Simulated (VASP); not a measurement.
# SiS3 (Fm-3m) in VASP: further runs

Runs on SiS3. Level: PBE. Tasks: single point, relaxation of cell and atoms.

All numbers are computed with VASP 6.6.1; they aren't measurements. Logs are shortened: lines on timing, memory, paths and dates and some standing lists are left out, and cuts for length are marked.

## 1. The cell of the first run

It takes space group Fm-3m (No. 225, cubic). Conventional cell: a = 6.350 Å, b = 6.350 Å, c = 6.350 Å, α = 90.00°, β = 90.00°, γ = 90.00°. Within 3.6 Å of Si (site symmetry m-3m) lie 14 S at 2.75 to 3.17 Å. S (site symmetry m-3m) has 8 S at 2.75 Å and 6 Si at 3.17 Å within 3.6 Å. Within 3.6 Å of S (site symmetry -43m) lie 4 Si at 2.75 Å and 10 S at 2.75 to 3.17 Å.

## 2. Single point, PBE

The input, INCAR:

```
SYSTEM = SiS3
PREC = Accurate
ENCUT = 500
EDIFF = 1E-6
ISMEAR = 0
SIGMA = 0.1
LREAL = .False.
LASPH = .True.
NELM = 120
ALGO = Normal
ISIF = 2
LWAVE = .False.
LCHARG = .False.
GGA = PE
NBANDS = 19
GGA_COMPAT = .False.
```

The input, KPOINTS:

```
Automatic mesh
0
Gamma
  4 4 4
  0 0 0
```

The input, POSCAR:

```
SiS3
1.0
    0.0000000000      3.1749014538      3.1749014538
    3.1749014538      0.0000000000      3.1749014538
    3.1749014538      3.1749014538      0.0000000000
Si S
1 3
Direct
    0.0000000000      0.0000000000      0.0000000000
    0.5000000000      0.5000000000      0.5000000000
    0.2500000000      0.2500000000      0.2500000000
    0.7500000000      0.7500000000      0.7500000000
```

Potentials or basis: VASP PAW PBE potentials, release 64 (Si, S).

Command:

```console
cat potpaw_PBE.64/Si/POTCAR potpaw_PBE.64/S/POTCAR > POTCAR
mpirun -np 1 vasp_std > vasp.out
```

OUTCAR:

```text
SYSTEM = SiS3
   PREC = Accurate
   ENCUT = 500
   EDIFF = 1E-6
   ISMEAR = 0
   LREAL = .False.
   LASPH = .True.
   NELM = 120
   ISIF = 2
   GGA = PE

 ion  position               nearest neighbor table
   1  0.000  0.000  0.000-   4 2.75   4 2.75   4 2.75   3 2.75   4 2.75   3 2.75   3 2.75   3 2.75

   2  0.500  0.500  0.500-   3 2.75   3 2.75   3 2.75   3 2.75   4 2.75   4 2.75   4 2.75   4 2.75

   3  0.250  0.250  0.250-   1 2.75   1 2.75   1 2.75   1 2.75   2 2.75   2 2.75   2 2.75   2 2.75

   4  0.750  0.750  0.750-   2 2.75   2 2.75   2 2.75   1 2.75   2 2.75   1 2.75   1 2.75   1 2.75

  LATTYP: Found a face centered cubic cell.
 ALAT       =     6.3498029076

  Lattice vectors:

 A1 = (   0.0000000000,   3.1749014538,   3.1749014538)
 A2 = (   3.1749014538,   0.0000000000,   3.1749014538)
 A3 = (   3.1749014538,   3.1749014538,   0.0000000000)

Analysis of symmetry for initial positions (statically):
=====================================================================
 Subroutine PRICEL returns:
 Original cell was already a primitive cell.

 Routine SETGRP: Setting up the symmetry group for a
 face centered cubic supercell.

 Subroutine GETGRP returns: Found 48 space group operations
 (whereof 48 operations were pure point group operations)
 out of a pool of 48 trial point group operations.

The static configuration has the point symmetry O_h .

Analysis of symmetry for dynamics (positions and initial velocities):
=====================================================================
 Subroutine PRICEL returns:
 Original cell was already a primitive cell.

 Routine SETGRP: Setting up the symmetry group for a
 face centered cubic supercell.

 Subroutine GETGRP returns: Found 48 space group operations
 (whereof 48 operations were pure point group operations)
 out of a pool of 48 trial point group operations.

The dynamic configuration has the point symmetry O_h .

 Subroutine INISYM returns: Found 48 space group operations
 (whereof 48 operations are pure point group operations),
 and found     1 'primitive' translations

----------------------------------------------------------------------------------------

                                     Primitive cell

  volume of cell :      64.0060

  direct lattice vectors                    reciprocal lattice vectors
     0.000000000  3.174901454  3.174901454    -0.157485203  0.157485203  0.157485203
     3.174901454  0.000000000  3.174901454     0.157485203 -0.157485203  0.157485203
     3.174901454  3.174901454  0.000000000     0.157485203  0.157485203 -0.157485203

  length of vectors
     4.489988695  4.489988695  4.489988695     0.272772373  0.272772373  0.272772373

  position of ions in fractional coordinates (direct lattice)
     0.000000000  0.000000000  0.000000000
     0.500000000  0.500000000  0.500000000
     0.250000000  0.250000000  0.250000000
     0.750000000  0.750000000  0.750000000

  ion indices of the primitive-cell ions
   primitive index   ion index
                 1           1
                 2           2
                 3           3
                 4           4

----------------------------------------------------------------------------------------

 KPOINTS: Automatic mesh

Automatic generation of k-mesh.
 Grid dimensions read from file:
 generate k-points for:    4    4    4

 Generating k-lattice:

  Cartesian coordinates                     Fractional coordinates (reciprocal lattice)
    -0.039371301  0.039371301  0.039371301     0.250000000  0.000000000  0.000000000
     0.039371301 -0.039371301  0.039371301     0.000000000  0.250000000  0.000000000
     0.039371301  0.039371301 -0.039371301     0.000000000  0.000000000  0.250000000

  Length of vectors
     0.068193093  0.068193093  0.068193093

  Shift w.r.t. Gamma in fractional coordinates (k-lattice)
     0.000000000  0.000000000  0.000000000

 Subroutine IBZKPT returns following result:
 ===========================================

 Found      8 irreducible k-points:

 Following reciprocal coordinates:
            Coordinates               Weight
  0.000000  0.000000  0.000000      1.000000
  0.250000  0.000000  0.000000      8.000000
  0.500000  0.000000  0.000000      4.000000
  0.250000  0.250000  0.000000      6.000000
  0.500000  0.250000  0.000000     24.000000
 -0.250000  0.250000  0.000000     12.000000
  0.500000  0.500000  0.000000      3.000000
 -0.250000  0.500000  0.250000      6.000000
   k-points           NKPTS =      8   k-points in BZ     NKDIM =      8   number of bands    NBANDS=     19
   number of dos      NEDOS =    301   number of ions     NIONS =      4
   total plane-waves  NPLWV =  46656
   dimension x,y,z NGX =    36 NGY =   36 NGZ =   36
   dimension x,y,z NGXF=    72 NGYF=   72 NGZF=   72
   ions per type =               1   3
   NGX,Y,Z   is equivalent  to a cutoff of  13.33, 13.33, 13.33 a.u.
   NGXF,Y,Z  is equivalent  to a cutoff of  26.66, 26.66, 26.66 a.u.
 SYSTEM =  SiS3
   PREC   = accura    normal or accurate (medium, high low for compatibility)
   ISTART =      0    job   : 0-new  1-cont  2-samecut
   ICHARG =      2    charge: 1-file 2-atom 10-const
   ISPIN  =      1    spin polarized calculation?
   LNONCOLLINEAR =      F non collinear calculations
   LSORBIT =      F    spin-orbit coupling
   LASPH  =      T    aspherical Exc in radial PAW
   ENCUT  =  500.0 eV  36.75 Ry    6.06 a.u.   8.19  8.19  8.19*2*pi/ulx,y,z
   NELM   =    120;   NELMIN=  2; NELMDL= -5     # of ELM steps
   EDIFF  = 0.1E-05   stopping-criterion for ELM
   LREAL  =      F    real-space projection
   EDIFFG = 0.1E-04   stopping-criterion for IOM
   NSW    =      0    number of steps for IOM
   IBRION =     -1    ionic relax: 0-MD 1-quasi-New 2-CG
   NFREE  =      0    steps in history (QN), initial steepest desc. (CG)
   ISIF   =      2    stress and relaxation
   ISYM   =      2    0-nonsym 1-usesym 2-fastsym
   POTIM  = 0.5000    time-step for ionic-motion
   TEBEG  =    0.0;   TEEND  =   0.0 temperature during run
   PSTRESS=    0.0 pullay stress
   NELECT =      22.0000    total number of electrons
   NUPDOWN=      -1.0000    fix difference up-down
   EMIN   =  10.00;   EMAX   =-10.00  energy-range for DOS
   EFERMI =   0.00;   METHOD = LEGACY
   ISMEAR =     0;   SIGMA  =   0.10  broadening in eV -4-tet -1-fermi 0-gaus
   EFERMI_NEDOS =   21; number of points for ismear=-14 and -15
   IALGO  =     38    algorithm
   IMIX   =      4    mixing-type and parameters
     AMIX     =   0.40;   BMIX     =  1.00
     AMIX_MAG =   1.60;   BMIX_MAG =  1.00
  volume/ion in A,a.u.               =      16.00       107.98
  Fermi-wavevector in a.u.,A,eV,Ry     =   1.146768  2.167077 17.892699  1.315076
  Thomas-Fermi vector in A             =   2.283451
   LORBIT       =      0    0 simple, 1 ext, 2 COOP (PROOUT), +10 PAW based schemes
   GGA     = PE    functional components
   LHFCALC =     F    Hartree Fock is set to
   AEXX    =    0.0000 exact exchange contribution
   IVDW    =     0    specifies the selected vdW correction
   LEPSILON=     F    determine dielectric tensor
   LRPA    =     F    only Hartree local field effects (RPA)
 non-spin polarized calculation
 Gauss-broadening in eV      SIGMA  =   0.10
  energy-cutoff  :      500.00
  volume of cell :       64.01
 maximum number of plane-waves:      1660
 NGX is ok and might be reduce to    36
   NGX = 17   NGY = 17   NGZ = 17

 number of electron      21.9999998 magnetization

 Free energy of the ion-electron system (eV)
  ---------------------------------------------------
  ext. energy  EPLUGINS =         0.00000000
  ---------------------------------------------------
  free energy    TOTEN  =       -14.44533143 eV

  energy without entropy =      -14.40655240  energy(sigma->0) =      -14.42594192

 E-fermi :   7.8726     XC(G=0): -11.0153

 val. band max:        7.8222981478   @ k =   0.5000   0.5000   0.0000
 cond. band min:       7.8776216805   @ k =  -0.2500   0.2500   0.0000
 fundamental gap:      0.0553235327
 Fermi energy:         7.8725659069

 k-point     1 :       0.0000    0.0000    0.0000
  band No.  band energies     occupation
      1      -8.5085      2.00000
      2      -3.5515      2.00000
      3      -2.5842      2.00000
      4       3.5241      2.00000
      5       3.5241      2.00000
      6       3.5241      2.00000
[... 11 lines left out ...]
     18      12.7794      0.00000
     19      20.0272      0.00000

 k-point     2 :       0.2500    0.0000    0.0000
  band No.  band energies     occupation
      1      -7.9641      2.00000
      2      -4.2459      2.00000
      3      -3.2100      2.00000
      4       1.5668      2.00000
      5       2.7258      2.00000
      6       2.7258      2.00000
[... 11 lines left out ...]
     18      13.7566      0.00000
     19      19.1056      0.00000

 k-point     3 :       0.5000    0.0000    0.0000
  band No.  band energies     occupation
      1      -6.8156      2.00000
      2      -5.7912      2.00000
      3      -3.5379      2.00000
      4       0.7027      2.00000
      5       2.5187      2.00000
      6       2.5187      2.00000
[... 11 lines left out ...]
     18      17.9355      0.00000
     19      18.0356      0.00000

 k-point     4 :       0.2500    0.2500    0.0000
  band No.  band energies     occupation
      1      -7.7810      2.00000
      2      -4.1233      2.00000
      3      -3.5990      2.00000
      4       1.2500      2.00000
      5       1.5145      2.00000
      6       1.5145      2.00000
[... 11 lines left out ...]
     18      15.7218      0.00000
     19      19.0380      0.00000

 k-point     5 :       0.5000    0.2500    0.0000
  band No.  band energies     occupation
      1      -6.6512      2.00000
      2      -5.2406      2.00000
      3      -4.3399      2.00000
      4      -0.3625      2.00000
      5       1.2929      2.00000
      6       3.1323      2.00000
[... 11 lines left out ...]
     18      16.3136      0.00000
     19      17.3857      0.00000

 k-point     6 :      -0.2500    0.2500    0.0000
  band No.  band energies     occupation
      1      -7.1141      2.00000
      2      -4.8447      2.00000
      3      -4.1723      2.00000
      4       0.0464      2.00000
      5       2.1299      2.00000
      6       2.8412      2.00000
[... 11 lines left out ...]
     18      17.1816      0.00000
     19      17.2693      0.00000

 k-point     7 :       0.5000    0.5000    0.0000
  band No.  band energies     occupation
      1      -5.9361      2.00000
      2      -5.6919      2.00000
      3      -4.5732      2.00000
      4      -0.2602      2.00000
      5       0.7350      2.00000
      6       0.7350      2.00000
[... 11 lines left out ...]
     18      15.1325      0.00000
     19      15.1950      0.00000

 k-point     8 :      -0.2500    0.5000    0.2500
  band No.  band energies     occupation
      1      -5.6417      2.00000
      2      -5.3725      2.00000
      3      -5.3725      2.00000
      4      -1.2470      2.00000
      5       2.8507      2.00000
      6       2.8507      2.00000
[... 11 lines left out ...]
     18      16.5878      0.00000
     19      16.9774      0.00000

------------------------ aborting loop because EDIFF is reached ----------------------------------------

  FORCE on cell =-STRESS in cart. coord.  units (eV):
  Direction    XX          YY          ZZ          XY          YZ          ZX
  --------------------------------------------------------------------------------------
  -------------------------------------------------------------------------------------
  Total       -0.0445756     -0.0445756     -0.0445756      0.0000000      0.0000000      0.0000000
  in kB       -1.1158023     -1.1158023     -1.1158023      0.0000000      0.0000000      0.0000000
  external PRESSURE =      -1.1158023 kB  Pullay stress =       0.0000000 kB

 VOLUME and BASIS-vectors are now :
 -----------------------------------------------------------------------------
  energy-cutoff  :      500.00
  volume of cell :       64.01
      direct lattice vectors                 reciprocal lattice vectors
     0.000000000  3.174901454  3.174901454    -0.157485203  0.157485203  0.157485203
     3.174901454  0.000000000  3.174901454     0.157485203 -0.157485203  0.157485203
     3.174901454  3.174901454  0.000000000     0.157485203  0.157485203 -0.157485203

 POSITION                                       TOTAL-FORCE (eV/Angst)
 -----------------------------------------------------------------------------------
      0.00000      0.00000      0.00000        -0.000000      0.000000     -0.000000
      3.17490      3.17490      3.17490        -0.000000      0.000000     -0.000000
      1.58745      1.58745      1.58745        -0.000000     -0.000000     -0.000000
      4.76235      4.76235      4.76235         0.000000      0.000000      0.000000
 -----------------------------------------------------------------------------------
    total drift:                                0.000000      0.000000      0.000000

  FREE ENERGIE OF THE ION-ELECTRON SYSTEM (eV)
  ---------------------------------------------------
  free  energy   TOTEN  =       -14.4453314270 eV

  energy  without entropy=      -14.4065524044  energy(sigma->0) =      -14.42594192
```

It took 7.4 s on 1 thread of Intel Xeon 6975P-C (Granite Rapids), shared host; peak memory 0.19 GiB.

Results:

* Free energy: -14.4453 eV
* Pressure: -0.1 GPa
* Band gap on the k mesh: zero (band 11 reaches 8.09 eV, above the bottom of band 12 at 5.62 eV)

Caveat: the k points lie up to 0.43 Å⁻¹ apart.

## 3. Single point, PBE

This run uses another cell than the first one, of 22.28 Å³/atom, 1.393 times its volume.

The input, INCAR:

```
PREC = Accurate
ENCUT = 500
EDIFF = 1E-6
ISMEAR = 0
SIGMA = 0.1
LREAL = False
LASPH = True
NELM = 120
ALGO = Normal
ISIF = 2
LWAVE = False
LCHARG = True
GGA = PE
LELF = True
LVHAR = True
NBANDS = 19
GGA_COMPAT = False
```

The input, KPOINTS:

```
Automatic mesh
0
Gamma
  4 4 4
```

The input, POSCAR:

```
SiS3
1.0
    0.0000000000      3.5454724986      3.5454724986
    3.5454724986      0.0000000000      3.5454724986
    3.5454724986      3.5454724986      0.0000000000
Si S
1 3
Direct
    0.0000000000      0.0000000000      0.0000000000
    0.5000000000      0.5000000000      0.5000000000
    0.2500000000      0.2500000000      0.2500000000
    0.7500000000      0.7500000000      0.7500000000
```

Potentials or basis: VASP PAW PBE potentials, release 64 (Si, S).

Command:

```console
cat potpaw_PBE.64/Si/POTCAR potpaw_PBE.64/S/POTCAR > POTCAR
mpirun -np 1 vasp_std > vasp.out
```

Run time: 11 s. Hardware: 1 thread of Intel Xeon 6975P-C (Granite Rapids), shared host; peak memory 0.22 GiB.

Results (log left out):

- Free energy: -13.1849 eV
- Pressure: -12.3 GPa
- Band gap on the k mesh: zero (band 11 reaches 4.02 eV, above the bottom of band 12 at 2.52 eV)

Levels at points of the mesh, in eV from the Fermi level:
```tsv
k point	band 7	band 8	band 9	band 10	band 11	band 12	band 13	band 14	band 15	band 16
(0.00, 0.00, 0.00)	-2.60	-2.57	-2.57	-2.57	-1.26	-1.26	-1.26	3.31	3.31	3.31
(0.50, 0.00, 0.00)	-2.66	-2.66	-1.80	-1.67	0.25	0.25	0.73	2.47	2.47	3.17
(0.50, 0.50, 0.00)	-1.59	-0.81	-0.52	-0.52	-0.06	0.14	0.14	2.33	3.42	3.42
```

Caveat: the k points lie up to 0.38 Å⁻¹ apart.

## 4. Single point, PBE

This run uses another cell than the first one, of 15.54 Å³/atom, 0.971 times its volume.

The input, INCAR:

```
PREC = Accurate ; ENCUT = 500
EDIFF = 1E-6 ; ISMEAR = 0
SIGMA = 0.1 ; LREAL = F
LASPH = T ; NELM = 120
ALGO = Normal ; ISIF = 2
LWAVE = F ; LCHARG = F
GGA = PE ; NBANDS = 19
GGA_COMPAT = F
```

The input, KPOINTS:

```
Automatic mesh
0
Gamma
  6 6 6
```

The input, POSCAR:

```
SiS3
1.0
    0.0000000000      3.1442263758      3.1442263758
    3.1442263758      0.0000000000      3.1442263758
    3.1442263758      3.1442263758      0.0000000000
Si S
1 3
Direct
    0.0000000000      0.0000000000      0.0000000000
    0.5000000000      0.5000000000      0.5000000000
    0.2500000000      0.2500000000      0.2500000000
    0.7500000000      0.7500000000      0.7500000000
```

Command:

```console
cat potpaw_PBE.64/Si/POTCAR potpaw_PBE.64/S/POTCAR > POTCAR
mpirun -np 1 vasp_std > vasp.out
```

Run time: 8.7 s. Hardware: 1 thread of Intel Xeon 6975P-C (Granite Rapids), shared host; peak memory 0.17 GiB.

Results (log left out):

```yaml
Free_energy: -14.6290 eV
Pressure: -0.1 GPa
Band_gap_on_the_k_mesh: zero (band 11 reaches 8.86 eV, above the bottom of band 12 at 5.91 eV)
```

Levels at points of the mesh, in eV from the Fermi level:
```
           k point  band 7  band 8  band 9  band 10  band 11  band 12  band 13  band 14  band 15  band 16
(0.00, 0.00, 0.00)   -4.18   -4.18   -4.18    -3.90    -2.35    -2.35    -2.35     3.53     3.53     5.10
(0.50, 0.00, 0.00)   -4.53   -4.53   -2.20    -1.54     0.20     0.20     1.71     2.55     2.55     4.83
(0.50, 0.50, 0.00)   -1.60   -0.97   -0.97    -0.10    -0.03     0.21     0.21     3.41     4.65     4.65
```

(Part 1 of 2 ends here.)
